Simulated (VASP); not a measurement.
# ZnSe (scan) (R3m) in VASP: further runs

Runs on ZnSe (scan). Level: r2SCAN. Tasks: single point, relaxation of the atoms.

Everything below comes from runs of VASP 6.6.1. Logs are shortened: lines on timing, memory, paths and dates and some standing lists are left out, and cuts for length are marked.

**1. The cell of the first run**

Symmetry: R3m, No. 160, trigonal system. The conventional cell has a = 3.988 Å, b = 3.988 Å, c = 10.010 Å, α = 90.00°, β = 90.00°, γ = 120.00°. Zn (site symmetry 3m) has 4 Se at 2.46 to 2.48 Å within 3.2 Å. Se (site symmetry 3m) has 4 Zn at 2.46 to 2.48 Å within 3.2 Å.

**2. Single point, r2SCAN**

POSCAR reads:

```
ZnSe
1.0
    0.0466832791      2.8663063624      2.8663063624
    2.8663063624      0.0466832791      2.8663063624
    2.8663063624      2.8663063624      0.0466832791
Zn Se
1 1
Direct
    0.0013104445      0.0013104445      0.0013104445
    0.2486895555      0.2486895555      0.2486895555
```

INCAR.step1 reads:

```
SYSTEM = ZnSe
PREC = Accurate
ENCUT = 520
ISMEAR = 0
SIGMA = 0.01
LREAL = .False.
LASPH = .True.
NELM = 100
NBANDS = 16
GGA = PE
ALGO = Normal
EDIFF = 1E-4
LWAVE = .True.
LCHARG = .False.
```

INCAR.step2 reads:

```
SYSTEM = ZnSe
PREC = Accurate
ENCUT = 520
EDIFF = 1E-7
ISMEAR = 0
SIGMA = 0.01
LREAL = .False.
LASPH = .True.
NELM = 100
ALGO = Normal
ISIF = 2
LWAVE = .False.
LCHARG = .False.
METAGGA = R2SCAN
LMIXTAU = .True.
NBANDS = 16
ISTART = 1
```

KPOINTS reads:

```
Automatic mesh
0
Gamma
  9 9 9
  0 0 0
```

Potentials or basis: VASP PAW PBE potentials, release 64 (Zn, Se).

Run with:

```sh
cat potpaw_PBE.64/Zn/POTCAR potpaw_PBE.64/Se/POTCAR > POTCAR
cp INCAR.step1 INCAR
mpirun -np 1 vasp_std > vasp.out
cp INCAR.step2 INCAR
mpirun -np 1 vasp_std > vasp.out
```

OUTCAR:

```text
SYSTEM = ZnSe
   PREC = Accurate
   ENCUT = 520
   EDIFF = 1E-7
   ISMEAR = 0
   LREAL = .False.
   LASPH = .True.
   NELM = 100
   ISIF = 2
   METAGGA = R2SCAN
   ISTART = 1

 ion  position               nearest neighbor table
   1  0.001  0.001  0.001-   2 2.46   2 2.46   2 2.46   2 2.48
   2  0.249  0.249  0.249-   1 2.46   1 2.46   1 2.46   1 2.48

  LATTYP: Found a trigonal (rhomboedric) cell.
 ALAT       =     4.0538381387
 COS(alpha) =     0.5162184449

  Lattice vectors:

 A1 = (   0.0466832791,   2.8663063624,   2.8663063624)
 A2 = (   2.8663063624,   0.0466832791,   2.8663063624)
 A3 = (   2.8663063624,   2.8663063624,   0.0466832791)

Analysis of symmetry for initial positions (statically):
=====================================================================
 Subroutine PRICEL returns:
 Original cell was already a primitive cell.

 Routine SETGRP: Setting up the symmetry group for a
 trigonal (rhombohedral) supercell.

 Subroutine GETGRP returns: Found  6 space group operations
 (whereof  6 operations were pure point group operations)
 out of a pool of 12 trial point group operations.

The static configuration has the point symmetry C_3v.

Analysis of symmetry for dynamics (positions and initial velocities):
=====================================================================
 Subroutine PRICEL returns:
 Original cell was already a primitive cell.

 Routine SETGRP: Setting up the symmetry group for a
 trigonal (rhombohedral) supercell.

 Subroutine GETGRP returns: Found  6 space group operations
 (whereof  6 operations were pure point group operations)
 out of a pool of 12 trial point group operations.

The dynamic configuration has the point symmetry C_3v.

 Subroutine INISYM returns: Found  6 space group operations
 (whereof  6 operations are pure point group operations),
 and found     1 'primitive' translations

----------------------------------------------------------------------------------------

                                     Primitive cell

  volume of cell :      45.9470

  direct lattice vectors                    reciprocal lattice vectors
     0.046683279  2.866306362  2.866306362    -0.178761069  0.175896263  0.175896263
     2.866306362  0.046683279  2.866306362     0.175896263 -0.178761069  0.175896263
     2.866306362  2.866306362  0.046683279     0.175896263  0.175896263 -0.178761069

  length of vectors
     4.053838139  4.053838139  4.053838139     0.306324192  0.306324192  0.306324192

  position of ions in fractional coordinates (direct lattice)
     0.001310444  0.001310444  0.001310444
     0.248689556  0.248689556  0.248689556

  ion indices of the primitive-cell ions
   primitive index   ion index
                 1           1
                 2           2

----------------------------------------------------------------------------------------

 KPOINTS: Automatic mesh

Automatic generation of k-mesh.
 Grid dimensions read from file:
 generate k-points for:    9    9    9

 Generating k-lattice:

  Cartesian coordinates                     Fractional coordinates (reciprocal lattice)
    -0.019862341  0.019544029  0.019544029     0.111111111  0.000000000 -0.000000000
     0.019544029 -0.019862341  0.019544029     0.000000000  0.111111111 -0.000000000
     0.019544029  0.019544029 -0.019862341     0.000000000  0.000000000  0.111111111

  Length of vectors
     0.034036021  0.034036021  0.034036021

  Shift w.r.t. Gamma in fractional coordinates (k-lattice)
     0.000000000  0.000000000  0.000000000

 Subroutine IBZKPT returns following result:
 ===========================================

 Found     85 irreducible k-points:

 Following reciprocal coordinates:
            Coordinates               Weight
  0.000000  0.000000  0.000000      1.000000
  0.111111  0.000000 -0.000000      6.000000
  0.222222 -0.000000  0.000000      6.000000
  0.333333  0.000000 -0.000000      6.000000
  0.444444 -0.000000  0.000000      6.000000
  0.111111  0.111111 -0.000000      6.000000
[... 16 lines left out ...]
 -0.333333  0.333333  0.000000      6.000000
  0.444444  0.444444  0.000000      6.000000
 [... further k-points ...]
   k-points           NKPTS =     85   k-points in BZ     NKDIM =     85   number of bands    NBANDS=     16
   number of dos      NEDOS =    301   number of ions     NIONS =      2
   total plane-waves  NPLWV =  27000
   dimension x,y,z NGX =    30 NGY =   30 NGZ =   30
   dimension x,y,z NGXF=    60 NGYF=   60 NGZF=   60
   ions per type =               1   1
   NGX,Y,Z   is equivalent  to a cutoff of  12.30, 12.30, 12.30 a.u.
   NGXF,Y,Z  is equivalent  to a cutoff of  24.61, 24.61, 24.61 a.u.
 SYSTEM =  ZnSe
   PREC   = accura    normal or accurate (medium, high low for compatibility)
   ISTART =      1    job   : 0-new  1-cont  2-samecut
   ICHARG =      0    charge: 1-file 2-atom 10-const
   ISPIN  =      1    spin polarized calculation?
   LNONCOLLINEAR =      F non collinear calculations
   LSORBIT =      F    spin-orbit coupling
   LASPH  =      T    aspherical Exc in radial PAW
   ENCUT  =  520.0 eV  38.22 Ry    6.18 a.u.   7.54  7.54  7.54*2*pi/ulx,y,z
   NELM   =    100;   NELMIN=  2; NELMDL=  0     # of ELM steps
   EDIFF  = 0.1E-06   stopping-criterion for ELM
   LREAL  =      F    real-space projection
   EDIFFG = 0.1E-05   stopping-criterion for IOM
   NSW    =      0    number of steps for IOM
   IBRION =     -1    ionic relax: 0-MD 1-quasi-New 2-CG
   NFREE  =      0    steps in history (QN), initial steepest desc. (CG)
   ISIF   =      2    stress and relaxation
   ISYM   =      2    0-nonsym 1-usesym 2-fastsym
   POTIM  = 0.5000    time-step for ionic-motion
   TEBEG  =    0.0;   TEEND  =   0.0 temperature during run
   PSTRESS=    0.0 pullay stress
   NELECT =      18.0000    total number of electrons
   NUPDOWN=      -1.0000    fix difference up-down
   EMIN   =  10.00;   EMAX   =-10.00  energy-range for DOS
   EFERMI =   0.00;   METHOD = LEGACY
   ISMEAR =     0;   SIGMA  =   0.01  broadening in eV -4-tet -1-fermi 0-gaus
   EFERMI_NEDOS =   21; number of points for ismear=-14 and -15
   IALGO  =     38    algorithm
   IMIX   =      4    mixing-type and parameters
     AMIX     =   0.40;   BMIX     =  1.00
     AMIX_MAG =   1.60;   BMIX_MAG =  1.00
  volume/ion in A,a.u.               =      22.97       155.03
  Fermi-wavevector in a.u.,A,eV,Ry     =   1.197880  2.263665 19.523224  1.434917
  Thomas-Fermi vector in A             =   2.333783
   LORBIT       =      0    0 simple, 1 ext, 2 COOP (PROOUT), +10 PAW based schemes
   METAGGA = R2SCAN    functional components
   LHFCALC =     F    Hartree Fock is set to
   AEXX    =    0.0000 exact exchange contribution
   IVDW    =     0    specifies the selected vdW correction
   LEPSILON=     F    determine dielectric tensor
   LRPA    =     F    only Hartree local field effects (RPA)
 non-spin polarized calculation
 Gauss-broadening in eV      SIGMA  =   0.01
  energy-cutoff  :      520.00
  volume of cell :       45.95
 maximum number of plane-waves:      1255
 NGX is ok and might be reduce to    30
   NGX = 15   NGY = 15   NGZ = 15

 number of electron      18.0000002 magnetization

 Free energy of the ion-electron system (eV)
  ---------------------------------------------------
  ext. energy  EPLUGINS =         0.00000000
  ---------------------------------------------------
  free energy    TOTEN  =       -24.90385781 eV

  energy without entropy =      -24.90385781  energy(sigma->0) =      -24.90385781

 E-fermi :   1.3476     XC(G=0):  -9.8741

 val. band max:        1.2667698558   @ k =   0.0000   0.0000   0.0000
 cond. band min:       3.0321225357   @ k =   0.0000   0.0000   0.0000
 fundamental gap:      1.7653526798
 Fermi energy:         1.3475971534

 k-point     1 :       0.0000    0.0000    0.0000
  band No.  band energies     occupation
      1     -12.4328      2.00000
      2      -5.4487      2.00000
      3      -5.4400      2.00000
      4      -5.4400      2.00000
      5      -5.0454      2.00000
      6      -5.0454      2.00000
[... 8 lines left out ...]
     15      13.2289      0.00000
     16      13.2289      0.00000

 k-point     2 :       0.1111    0.0000   -0.0000
  band No.  band energies     occupation
      1     -12.3501      2.00000
      2      -5.4382      2.00000
      3      -5.4298      2.00000
      4      -5.4272      2.00000
      5      -5.0469      2.00000
      6      -5.0462      2.00000
[... 8 lines left out ...]
     15      12.5665      0.00000
     16      12.5839      0.00000

 k-point     3 :       0.2222   -0.0000    0.0000
  band No.  band energies     occupation
      1     -12.1280      2.00000
      2      -5.4046      2.00000
      3      -5.3970      2.00000
      4      -5.3877      2.00000
      5      -5.0478      2.00000
      6      -5.0451      2.00000
[... 8 lines left out ...]
     15      12.2346      0.00000
     16      12.6403      0.00000

 k-point     4 :       0.3333    0.0000   -0.0000
  band No.  band energies     occupation
      1     -11.8492      2.00000
      2      -5.3691      2.00000
      3      -5.3679      2.00000
      4      -5.2525      2.00000
      5      -5.0417      2.00000
      6      -5.0366      2.00000
[... 8 lines left out ...]
     15      12.6889      0.00000
     16      13.0362      0.00000
[... 324 lines left out ...]
 k-point    22 :      -0.4444    0.3333    0.0000
  band No.  band energies     occupation
      1     -11.3960      2.00000
      2      -5.3439      2.00000
      3      -5.2247      2.00000
      4      -5.1454      2.00000
      5      -5.0189      2.00000
      6      -4.8244      2.00000
[... 8 lines left out ...]
     15      14.4402      0.00000
     16      16.6553      0.00000

 k-point    23 :      -0.3333    0.3333    0.0000
  band No.  band energies     occupation
      1     -11.4183      2.00000
      2      -5.3343      2.00000
      3      -5.2543      2.00000
      4      -5.0886      2.00000
      5      -5.0391      2.00000
      6      -4.8153      2.00000
[... 8 lines left out ...]
     15      12.8981      0.00000
     16      17.5164      0.00000

 k-point    24 :       0.4444    0.4444    0.0000
  band No.  band energies     occupation
      1     -11.3999      2.00000
      2      -5.3831      2.00000
      3      -5.1969      2.00000
      4      -5.1887      2.00000
      5      -4.9978      2.00000
      6      -4.9118      2.00000
[... 8 lines left out ...]
     15      15.6145      0.00000
     16      16.6105      0.00000

 [... further k-points ...]
[... 5 lines left out ...]
  --------------------------------------------------------------------------------------
  -------------------------------------------------------------------------------------
  Total       -0.1737918     -0.1737918     -0.1737918     -0.1955924     -0.1955924     -0.1955924
  in kB       -6.0601422     -6.0601422     -6.0601422     -6.8203331     -6.8203331     -6.8203331
  external PRESSURE =      -6.0601422 kB  Pullay stress =       0.0000000 kB

 VOLUME and BASIS-vectors are now :
 -----------------------------------------------------------------------------
  energy-cutoff  :      520.00
  volume of cell :       45.95
      direct lattice vectors                 reciprocal lattice vectors
     0.046683279  2.866306362  2.866306362    -0.178761069  0.175896263  0.175896263
     2.866306362  0.046683279  2.866306362     0.175896263 -0.178761069  0.175896263
     2.866306362  2.866306362  0.046683279     0.175896263  0.175896263 -0.178761069

 POSITION                                       TOTAL-FORCE (eV/Angst)
 -----------------------------------------------------------------------------------
      0.00757      0.00757      0.00757        -0.001938     -0.001938     -0.001938
      1.43725      1.43725      1.43725         0.001938      0.001938      0.001938
 -----------------------------------------------------------------------------------
    total drift:                               -0.002237     -0.002237     -0.002236

  FREE ENERGIE OF THE ION-ELECTRON SYSTEM (eV)
  ---------------------------------------------------
  free  energy   TOTEN  =       -24.9038578068 eV

  energy  without entropy=      -24.9038578068  energy(sigma->0) =      -24.90385781
```

It took 4.3 min on 1 thread of AMD EPYC 7R13 (Zen 3), shared host; peak memory 0.18 GiB.

What came out:

| Quantity | Value |
| --- | --- |
| Free energy | -24.9039 eV |
| Pressure | -0.6 GPa |
| Largest force | 0.003 eV/Å |
| Band gap on the k mesh | 1.77 eV, direct |

Forces in eV/Å, atoms in the order of the input:
```
Zn  -0.002 -0.002 -0.002
Se   0.002  0.002  0.002
```

Stress tensor (GPa, compression positive):
```
-0.61 -0.68 -0.68
-0.68 -0.61 -0.68
-0.68 -0.68 -0.61
```

Caveat: the PAW data sets were made with another functional, which shifts forces and pressure a little. r2SCAN opens gaps a little over a GGA but as a rule still falls short of measured ones.

**3. Single point, r2SCAN (strained cell)**

POSCAR reads:

```
ZnSe
1.0
    0.0472164706      2.8660397666      2.8660397666
    2.8660397666      0.0472164706      2.8660397666
    2.8660397666      2.8660397666      0.0472164706
Zn Se
1 1
Direct
    0.0013292185      0.0013292185      0.0013292185
    0.2486707815      0.2486707815      0.2486707815
```

INCAR.step1 reads:

```
SYSTEM = ZnSe
  PREC = Accurate
  ENCUT = 520
  ISMEAR = 0
  SIGMA = 0.02
  LREAL = .FALSE.
  LASPH = .TRUE.
  NELM = 100
  NBANDS = 16
  GGA = PE
  ALGO = Normal
  EDIFF = 1E-4
  LWAVE = .TRUE.
  LCHARG = .FALSE.
```

INCAR.step2 reads:

```
SYSTEM = ZnSe
  PREC = Accurate
  ENCUT = 520
  EDIFF = 1E-6
  ISMEAR = 0
  SIGMA = 0.02
  LREAL = .FALSE.
  LASPH = .TRUE.
  NELM = 100
  ALGO = Normal
  ISIF = 2
  LWAVE = .FALSE.
  LCHARG = .TRUE.
  METAGGA = R2SCAN
  LMIXTAU = .TRUE.
  LELF = .TRUE.
  LVHAR = .TRUE.
  NBANDS = 16
  ISTART = 1
```

KPOINTS reads:

```
regular mesh
0
G
  9 9 9
  0 0 0
```

Potentials or basis: VASP PAW PBE potentials, release 64 (Zn, Se).

Run with:

```sh
cat potpaw_PBE.64/Zn/POTCAR potpaw_PBE.64/Se/POTCAR > POTCAR
cp INCAR.step1 INCAR
mpirun -np 1 vasp_std > vasp.out
cp INCAR.step2 INCAR
mpirun -np 1 vasp_std > vasp.out
```

It took 4.3 min on 1 thread of AMD EPYC 7R13 (Zen 3), shared host; peak memory 0.18 GiB.

It converged, with:

```yaml
Free_energy: -24.9038 eV
Pressure: -0.6 GPa
Largest_force: 0.004 eV/Å
Band_gap_on_the_k_mesh: 1.77 eV, direct
```

Forces on the atoms (eV/Å):
```
Zn  -0.002 -0.002 -0.002
Se   0.002  0.002  0.002
```

Stress tensor (GPa, compression positive):
```
-0.58 -0.69 -0.69
-0.69 -0.58 -0.69
-0.69 -0.69 -0.58
```

Levels at points of the mesh, in eV from the valence-band top:
| k point | band 6 | band 7 | band 8 | band 9 | band 10 | band 11 | band 12 | band 13 |
| --- | --- | --- | --- | --- | --- | --- | --- | --- |
| (0.00, 0.00, 0.00) | -6.31 | -0.15 | 0.00 | 0.00 | 1.77 | 6.09 | 6.37 | 6.37 |

Caveat: the cell differs from its parent crystal (strained cell); the PAW data sets were made with another functional, which shifts forces and pressure a little.

[end of part 1 of 2]
